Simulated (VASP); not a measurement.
# Si11C5 (an interface model) in VASP: further runs, part 2 of 2

VASP 6.6.1.

## 3. Single point, PBE

This run uses another cell than the first one, of 15.30 Å³/atom.

INCAR

```
  ALGO = Normal
  EDIFF = 1E-6
  ENCUT = 520
  GGA = PE
  ISIF = 2
  ISMEAR = 0
  LASPH = True
  LCHARG = False
  LREAL = Auto
  LUSENCCL = False
  LWAVE = False
  NBANDS = 126
  NELM = 80
  PREC = Accurate
  SIGMA = 0.05
```

KPOINTS

```
k-points
0
Gamma
  5 4 2
```

POSCAR

```
Si11C5
1.0
    5.4700937548      0.0000000000      0.0000000000
   -2.7350468774      8.2051406323      0.0000000000
    0.0000000000      0.0000000000     16.3674446562
Si C
33 15
Direct
    0.3333333333      0.1666666667      0.0305484460
    0.0000000000      0.5000000000      0.0305484460
    0.6666666667      0.8333333333      0.0305484460
   -0.3333333333      0.3333333333      0.1140998780
    0.3333333333      0.6666666667      0.1140998780
    0.0000000000      0.0000000000      0.1140998780
   -0.1666666667      0.1666666667      0.1976513100
   -0.5000000000      0.5000000000      0.1976513100
    0.1666666667      0.8333333333      0.1976513100
   -0.8333333333      0.3333333333      0.2812027420
   -0.1666666667      0.6666666667      0.2812027420
   -0.5000000000      0.0000000000      0.2812027420
   -0.6666666667      0.1666666667      0.3647541739
   -1.0000000000      0.5000000000      0.3647541739
   -0.3333333333      0.8333333333      0.3647541739
   -1.3333333333      0.3333333333      0.4483056059
   -0.6666666667      0.6666666667      0.4483056059
   -1.0000000000      0.0000000000      0.4483056059
   -1.0000000000      0.0000000000      0.5876065199
   -1.2000000000     -0.4000000000      0.5876065199
   -0.6000000000     -0.2000000000      0.5876065199
   -1.4000000000      0.2000000000      0.5876065199
   -0.8000000000     -0.6000000000      0.5876065199
   -1.0613404279      0.2000006976      0.7409463649
   -1.2613404279     -0.1999993024      0.7409463649
   -0.6613404279      0.0000006976      0.7409463649
   -1.4613404279      0.4000006976      0.7409463649
   -0.8613404279     -0.3999993024      0.7409463649
   -1.1226808558      0.4000013952      0.8942862099
   -1.3226808558      0.0000013952      0.8942862099
   -0.7226808558      0.2000013952      0.8942862099
   -1.5226808558      0.6000013952      0.8942862099
   -0.9226808558     -0.1999986048      0.8942862099
   -1.0643436492      0.2000001373      0.6248917908
   -1.2643436492     -0.1999998627      0.6248917908
   -0.6643436492      0.0000001373      0.6248917908
   -1.4643436492     -0.5999998627      0.6248917908
   -0.8643436492     -0.3999998627      0.6248917908
   -1.1256840771      0.4000008349      0.7782316358
   -1.3256840771      0.0000008349      0.7782316358
   -0.7256840771      0.2000008349      0.7782316358
   -1.5256840771     -0.3999991651      0.7782316358
   -0.9256840771     -0.1999991651      0.7782316358
   -1.1870245050      0.6000015325      0.9315714809
   -1.3870245050      0.2000015325      0.9315714809
   -0.7870245050      0.4000015325      0.9315714809
   -1.5870245050     -0.1999984675      0.9315714809
   -0.9870245050      0.0000015325      0.9315714809
```

Potentials or basis: VASP PAW PBE potentials, release 64 (Si, C).

Launch:

```
$ cat potpaw_PBE.64/Si/POTCAR potpaw_PBE.64/C/POTCAR > POTCAR
$ mpirun -np 1 vasp_std > vasp.out
```

Run time: 9.6 min. Hardware: 1 × NVIDIA H100 80GB with 1 thread of AMD EPYC 7R13 (Zen 3), shared host; peak memory 2.3 GiB.

It converged, with:

- Free energy: -306.0376 eV
- Pressure: -7.6 GPa
- Largest force: 2.060 eV/Å
- Band gap on the k mesh: zero (bands 96 and 97 overlap by 0.26 eV)

Forces on the atoms (eV/Å):
```
Si   1.339 -0.019  1.314
Si   0.146  0.530 -0.040
Si  -1.160 -0.462 -0.113
Si  -0.210 -0.002  0.049
Si   0.281 -0.003  0.060
Si   0.039  0.038  0.064
Si  -0.059  0.138  0.123
Si   0.030 -0.020  0.152
Si   0.004 -0.130  0.118
Si   0.214 -0.021 -0.051
Si  -0.181  0.049 -0.061
Si   0.012 -0.007 -0.076
Si  -0.153  0.166  0.340
Si  -0.008 -0.065  0.334
Si   0.128 -0.107  0.302
Si   0.090 -0.293  0.492
Si   0.377  0.264  0.711
Si  -0.125 -0.061 -1.273
Si  -0.138  0.012  0.520
Si  -0.056 -0.668 -0.212
Si  -0.253 -1.058 -0.516
Si   0.379  1.060 -0.449
Si   0.243  0.554 -0.178
Si   0.016  0.056  0.207
Si  -0.064  0.015  0.341
Si   0.196  0.068  0.524
Si  -0.127  0.035 -0.046
Si  -0.180 -0.120  0.075
Si  -0.423 -0.972 -1.117
Si  -0.129  0.607 -0.175
Si  -0.516 -0.235 -1.762
Si  -0.160 -0.184  0.744
Si  -0.034  0.550  1.033
C   -0.060 -0.094 -0.227
C   -0.027  0.136 -0.462
C    0.069  0.044 -0.917
C   -0.235  0.021  0.622
C   -0.215  0.073  0.561
C   -0.086 -0.172 -0.059
C    0.003  0.098 -0.452
C   -0.198  0.140 -0.310
C    0.193 -0.071  0.032
C    0.174 -0.038 -0.207
C    1.489 -0.009  0.723
C   -1.387 -0.982 -0.179
C   -1.260  0.833  0.491
C    1.931  0.717  0.040
C    0.092 -0.412 -1.092
```

Stress tensor (GPa, compression positive):
```
-10.00   0.15  -0.02
  0.15 -14.12   0.08
 -0.02   0.08   1.22
```

Levels at points of the mesh, in eV from the Fermi level:
```csv
k point,band 92,band 93,band 94,band 95,band 96,band 97,band 98,band 99,band 100,band 101
"(0.00, 0.00, 0.00)",-0.95,-0.78,-0.64,-0.49,-0.01,0.11,0.47,0.60,0.77,0.81
"(0.00, 0.50, 0.00)",-1.20,-0.72,-0.64,-0.50,-0.29,-0.15,0.13,0.48,0.66,0.97
"(0.00, 0.00, 0.50)",-0.97,-0.87,-0.78,-0.62,-0.18,0.04,0.39,0.62,0.71,0.80
"(0.00, 0.50, 0.50)",-0.98,-0.85,-0.66,-0.54,-0.27,-0.15,0.16,0.39,0.78,0.99
```

## 4. Single point, PBE

This run uses another cell than the first one, of 15.05 Å³/atom.

INCAR

```
PREC     = Accurate       # precision mode
ENCUT    = 520            # plane-wave cutoff, eV
EDIFF    = 1E-7           # SCF threshold, eV
ISMEAR   = 0              # smearing method
SIGMA    = 0.05           # smearing width, eV
LREAL    = Auto         
LASPH    = True           # aspherical terms in the spheres
NELM     = 80             # most SCF steps
ALGO     = Normal         # electronic algorithm
ISIF     = 2              # what is computed and relaxed
LWAVE    = False          # write WAVECAR
LCHARG   = False          # write CHGCAR
GGA      = PE             # functional
NBANDS   = 126            # bands
LUSENCCL = False
```

KPOINTS

```
regular mesh
0
Gamma
  5 4 2
```

POSCAR

```
Si11C5
1.0
    5.4700937548      0.0000000000      0.0000000000
   -2.7350468774      8.2051406323      0.0000000000
    0.0000000000      0.0000000000     16.0974446562
Si C
33 15
Direct
    0.3333333333      0.1666666667      0.0310608305
    0.0000000000      0.5000000000      0.0310608305
    0.6666666667      0.8333333333      0.0310608305
   -0.3333333333      0.3333333333      0.1160136580
    0.3333333333      0.6666666667      0.1160136580
    0.0000000000      0.0000000000      0.1160136580
   -0.1666666667      0.1666666667      0.2009664855
   -0.5000000000      0.5000000000      0.2009664855
    0.1666666667      0.8333333333      0.2009664855
   -0.8333333333      0.3333333333      0.2859193129
   -0.1666666667      0.6666666667      0.2859193129
   -0.5000000000      0.0000000000      0.2859193129
   -0.6666666667      0.1666666667      0.3708721404
   -1.0000000000      0.5000000000      0.3708721404
   -0.3333333333      0.8333333333      0.3708721404
   -1.3333333333      0.3333333333      0.4558249679
   -0.6666666667      0.6666666667      0.4558249679
   -1.0000000000      0.0000000000      0.4558249679
   -0.5000000000      0.5000000000      0.5676439577
   -0.7000000000      0.1000000000      0.5676439577
   -0.1000000000      0.3000000000      0.5676439577
   -0.9000000000      0.7000000000      0.5676439577
   -0.3000000000     -0.1000000000      0.5676439577
   -0.5613404279      0.7000006976      0.7235557487
   -0.7613404279      0.3000006976      0.7235557487
   -0.1613404279      0.5000006976      0.7235557487
   -0.9613404279      0.9000006976      0.7235557487
   -0.3613404279      0.1000006976      0.7235557487
   -0.6226808558      0.9000013952      0.8794675397
   -0.8226808558      0.5000013952      0.8794675397
   -0.2226808558      0.7000013952      0.8794675397
   -1.0226808558      1.1000013952      0.8794675397
   -0.4226808558      0.3000013952      0.8794675397
   -0.5643436492      0.7000001373      0.6055546088
   -0.7643436492      0.3000001373      0.6055546088
   -0.1643436492      0.5000001373      0.6055546088
   -0.9643436492     -0.0999998627      0.6055546088
   -0.3643436492      0.1000001373      0.6055546088
   -0.6256840771      0.9000008349      0.7614663998
   -0.8256840771      0.5000008349      0.7614663998
   -0.2256840771      0.7000008349      0.7614663998
   -1.0256840771      0.1000008349      0.7614663998
   -0.4256840771      0.3000008349      0.7614663998
   -0.6870245050      1.1000015325      0.9173781909
   -0.8870245050      0.7000015325      0.9173781909
   -0.2870245050      0.9000015325      0.9173781909
   -1.0870245050      0.3000015325      0.9173781909
   -0.4870245050      0.5000015325      0.9173781909
```

Launch:

```
$ cat potpaw_PBE.64/Si/POTCAR potpaw_PBE.64/C/POTCAR > POTCAR
$ mpirun -np 1 vasp_std > vasp.out
```

Run time: 11 min. Hardware: 1 × NVIDIA H100 80GB with 1 thread of AMD EPYC 7R13 (Zen 3), shared host; peak memory 2.3 GiB.

It converged, with:

```
Free energy            : -306.3503 eV
Pressure               : -6.4 GPa
Largest force          : 1.852 eV/Å
Band gap on the k mesh : zero (bands 96 and 97 overlap by 0.15 eV)
```

Forces in eV/Å, atoms in the order of the input:
```
Si  -0.057 -0.758 -0.021
Si  -0.107  0.099 -1.215
Si   0.233  0.719  0.064
Si  -0.244  0.209 -0.475
Si   0.214 -0.270 -0.525
Si  -0.027 -0.031 -0.351
Si   0.221 -0.028  0.092
Si  -0.073  0.076  0.004
Si  -0.112 -0.012  0.052
Si   0.007  0.209 -0.204
Si  -0.024 -0.324 -0.131
Si  -0.112  0.128  0.033
Si  -0.291 -0.015 -0.557
Si  -0.014  0.002 -0.525
Si   0.380 -0.287 -0.135
Si  -0.326  0.551 -1.444
Si  -0.400 -1.063 -1.463
Si   0.265  0.823 -1.417
Si   0.092 -0.638 -1.013
Si  -0.187 -0.157  0.423
Si  -0.116 -0.696  0.551
Si  -0.333  0.360  0.815
Si   0.130  1.212  1.217
Si   0.383  0.044  0.774
Si  -0.056  0.201  0.458
Si   0.079  0.254  0.513
Si  -0.088 -0.453  0.339
Si  -0.235 -0.062  0.224
Si  -0.048 -0.585  1.315
Si   0.578  0.026  0.385
Si   0.197 -1.167  0.780
Si  -0.128  0.475  1.415
Si   0.072  1.041  0.773
C    0.679  0.525  0.944
C   -0.272  0.111 -0.457
C    0.326  0.767  0.394
C    0.264 -0.850  1.336
C   -0.185 -0.585  0.313
C   -0.144  0.084 -0.002
C    0.094 -0.062 -0.847
C   -0.078  0.112 -0.239
C   -0.051 -0.067 -0.152
C    0.079 -0.170 -0.577
C    0.184  0.694  0.107
C   -0.477 -1.236 -0.330
C   -0.304 -0.439  0.073
C    0.065  1.195 -0.285
C   -0.049  0.038 -1.027
```

Stress tensor (GPa, compression positive):
```
 -7.50   0.07   0.44
  0.07 -14.25   0.16
  0.44   0.16   2.62
```

Levels at points of the mesh, in eV from the Fermi level:
```
           k point  band 93  band 94  band 95  band 96  band 97  band 98  band 99  band 100
(0.00, 0.00, 0.00)    -0.78    -0.52    -0.12    -0.05     0.13     0.38     0.46      0.54
(0.00, 0.50, 0.00)    -0.81    -0.52    -0.44    -0.20     0.00     0.14     0.43      0.75
(0.00, 0.00, 0.50)    -0.79    -0.60    -0.48    -0.12     0.05     0.27     0.42      0.60
(0.00, 0.50, 0.50)    -0.67    -0.41    -0.34    -0.31    -0.07     0.19     0.41      0.56
```

## 5. Single point, PBE

This run uses another cell than the first one, of 15.20 Å³/atom.

INCAR

```
SYSTEM = Si11C5
  ALGO = Normal
  EDIFF = 1E-7
  ENCUT = 520
  GGA = PE
  ISIF = 2
  ISMEAR = 0
  LASPH = .TRUE.
  LCHARG = .TRUE.
  LELF = .TRUE.
  LREAL = Auto
  LUSENCCL = .FALSE.
  LVHAR = .TRUE.
  LWAVE = .FALSE.
  NBANDS = 126
  NELM = 80
  PREC = Accurate
  SIGMA = 0.05
```

KPOINTS

```
k-points
0
G
  5 4 2
  0 0 0
```

POSCAR

```
Si11C5
1.0
    5.4700937548      0.0000000000      0.0000000000
   -2.7350468774      8.2051406323      0.0000000000
    0.0000000000      0.0000000000     16.2573920177
Si C
33 15
Direct
    0.3980743204      0.1004186807      0.0381758696
    0.0116816086      0.4981271524      0.0119133085
    0.6381790604      0.8998692198      0.0383303715
   -0.3012601987      0.3331357512      0.1053843343
    0.3537137988      0.6577275209      0.1004048970
    0.0239597722     -0.0087609611      0.1172742067
   -0.1164818693      0.1727920473      0.1958476380
   -0.4535339886      0.5090773540      0.1860384561
    0.1830991475      0.8126429782      0.1959590591
   -0.7608042791      0.3395891787      0.2708771811
   -0.1438036006      0.6566076778      0.2846408549
   -0.4615753446     -0.0147641964      0.2744434750
   -0.5983510303      0.1678856288      0.3540098263
   -0.9476513329      0.4884448750      0.3544707756
   -0.3006520034      0.8303010325      0.3744922905
   -1.1966857239      0.2636086773      0.4294891399
   -0.6705143733      0.6457037835      0.4524540198
   -0.9697759069      0.0628286291      0.4351663363
   -0.5363919927      0.5139286694      0.5717564949
   -0.7554545233      0.0985917525      0.5709062289
   -0.1433579944      0.3043662688      0.5718274533
   -0.9112731438      0.7048752457      0.5731395142
   -0.3265705765     -0.0954783484      0.5887883526
   -0.5783818064      0.7055415778      0.7341556418
   -0.7847814607      0.3024011683      0.7259900970
   -0.1870764013      0.5056091837      0.7260505940
   -0.9855345569      0.9000035542      0.7341071794
   -0.3889939136      0.1007006529      0.7324464255
   -0.6447239567      0.8940787955      0.8899602420
   -0.8251396036      0.4997402980      0.8723839425
   -0.2444518130      0.6919639888      0.8874035660
   -1.0314471537      1.1095260031      0.8914323485
   -0.4312093019      0.3102665072      0.8846454224
   -0.5834769127      0.7110149251      0.6190896296
   -0.7993521735      0.3051909950      0.6069673030
   -0.1969460727      0.5083835786      0.6058891969
   -0.9929360568     -0.1004982579      0.6146888257
   -0.4056807228      0.1004211099      0.6088545291
   -0.6516493203      0.9000607799      0.7712753556
   -0.8484915914      0.5032026385      0.7575012933
   -0.2450979144      0.7032702470      0.7684614230
   -1.0472898601      0.1036900963      0.7686628678
   -0.4471865023      0.3024849188      0.7632600334
   -0.6884739027      1.1045245576      0.9232774426
   -0.9174309698      0.6793060289      0.9217193672
   -0.3020169777      0.8982317323      0.9226683679
   -1.0847580674      0.3195944806      0.9191818760
   -0.5074103886      0.4997948099      0.9114413596
```

Launch:

```
$ cat potpaw_PBE.64/Si/POTCAR potpaw_PBE.64/C/POTCAR > POTCAR
$ mpirun -np 1 vasp_std > vasp.out
```

Run time: 11 min. Hardware: 1 × NVIDIA H100 80GB with 1 thread of AMD EPYC 7R13 (Zen 3), shared host; peak memory 2.3 GiB.

Results (log left out):

| Property | Result |
| --- | --- |
| Free energy | -311.6179 eV |
| Pressure | -7.4 GPa |
| Largest force | 0.018 eV/Å |
| Band gap on the k mesh | 0.03 eV (least direct gap 0.33 eV) |

Forces in eV/Å, atoms in the order of the input:
```
Si  -0.003 -0.002  0.011
Si   0.009 -0.004  0.000
Si  -0.002 -0.003  0.009
Si  -0.005  0.000  0.005
Si   0.001  0.004  0.001
Si   0.001  0.001  0.002
Si   0.003 -0.005 -0.002
Si  -0.002 -0.002  0.003
Si  -0.001  0.001  0.000
Si  -0.007 -0.001  0.000
Si   0.004 -0.002 -0.003
Si  -0.004  0.004  0.000
Si  -0.003 -0.005 -0.003
Si  -0.002  0.000 -0.001
Si  -0.002 -0.002 -0.005
Si  -0.005  0.003  0.000
Si   0.005  0.001  0.004
Si   0.000 -0.002  0.000
Si   0.001  0.007 -0.001
Si   0.002 -0.004 -0.003
Si  -0.001 -0.004 -0.003
Si   0.003  0.003  0.001
Si   0.001 -0.006 -0.003
Si   0.002  0.005 -0.011
Si   0.002  0.002 -0.004
Si  -0.001  0.001 -0.004
Si   0.000  0.001 -0.010
Si   0.003 -0.002 -0.006
Si   0.002  0.000 -0.002
Si  -0.011 -0.005 -0.001
Si   0.003  0.004 -0.006
Si   0.004 -0.004 -0.002
Si   0.001 -0.005 -0.007
C   -0.001 -0.008  0.000
C    0.002 -0.003 -0.003
C    0.008 -0.003  0.002
C   -0.004  0.007  0.000
C   -0.006  0.013 -0.007
C    0.008 -0.004  0.003
C   -0.006 -0.002  0.016
C   -0.003  0.002  0.009
C    0.007  0.000  0.006
C   -0.001  0.001  0.006
C    0.007  0.005  0.008
C   -0.007 -0.001  0.004
C    0.001 -0.006 -0.006
C   -0.002  0.004  0.002
C   -0.003  0.012  0.004
```

Stress tensor (GPa, compression positive):
```
 -8.49   0.21  -2.58
  0.21 -13.55   0.38
 -2.58   0.38  -0.03
```

Levels at points of the mesh, in eV from the valence-band top:
```tsv
k point	band 94	band 95	band 96	band 97	band 98	band 99
(0.00, 0.00, 0.00)	-0.62	-0.45	-0.31	0.12	0.81	0.96
(0.00, 0.50, 0.00)	-0.93	-0.57	-0.30	0.11	0.76	1.10
(0.00, 0.00, 0.50)	-0.80	-0.44	-0.32	0.03	0.80	0.83
(0.00, 0.50, 0.50)	-0.90	-0.66	-0.28	0.08	0.67	1.17
```

## 6. Summary

| cell | gap on the mesh (eV) | pressure (GPa) | largest force (eV/Å) |
| --- | --- | --- | --- |
| a = 5.470, b = 8.649, c = 16.000 Å, angles 90.0, 90.0, 108.4°, 48 atoms, atomic positions A | none | -6.9 | 0.01 |
| a = 5.470, b = 8.649, c = 16.367 Å, angles 90.0, 90.0, 108.4°, 48 atoms, atomic positions B | none | -7.6 | 2.06 |
| a = 5.470, b = 8.649, c = 16.097 Å, angles 90.0, 90.0, 108.4°, 48 atoms, atomic positions C | none | -6.4 | 1.85 |
| a = 5.470, b = 8.649, c = 16.257 Å, angles 90.0, 90.0, 108.4°, 48 atoms, atomic positions D | 0.03 | -7.4 | 0.02 |

Alike in all rows: task single point; level PBE; potentials or basis VASP PAW PBE potentials, release 64 (Si, C); no spin polarisation; k mesh 5 × 4 × 2; cutoff (eV) 520; smearing gaussian 0.05 eV.

Total energies depend on the potentials used, so only differences within one code and one set of settings carry meaning.
